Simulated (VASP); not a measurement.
CuSi16 (a cell with a defect), 17 atoms in the cell. The cell holds a defect, 17 atoms: a = 7.683 Å, b = 7.683 Å, c = 7.683 Å, α = 60.00°, β = 60.00°, γ = 60.00°. 

```yaml
Program: VASP 6.6.1
Task: single point
Functional: RPBE
Potentials_or_basis: VASP PAW PBE potentials, release 64 (Si, Cu)
Cutoff: 520 eV
k_mesh: 3 × 3 × 3
Occupations: fermi-dirac, width 0.05 eV
Spin: collinear spin
Starting_moments: "[0.0, 0.0, 0.0, 0.0, 0.0, 0.0, 0.0, 0.0, 0.0, 0.0, 0.0, 0.0, 0.0, 0.0, 0.0, 0.0, 1.0] μB"
Dipole_correction: no
Further_INCAR_settings: LREAL = Auto; ALGO = Normal; EDIFF = 1e-06; NBANDS = 56
```

Potentials or basis: VASP PAW PBE potentials, release 64 (Si, Cu).

The run is started by

```bash
$ cat potpaw_PBE.64/Si/POTCAR potpaw_PBE.64/Cu/POTCAR > POTCAR
$ mpirun -np 1 vasp_std > vasp.out
```

Hardware: 1 thread of AMD EPYC (Zen 3), with other jobs on the host.

**Question.** Estimate the wall time of this run.

**Answer.** Wall time 38 min on 1 thread of AMD EPYC (Zen 3), with other jobs on the host, peak memory 0.78 GiB. Counts: scf iterations 20, k points 14.
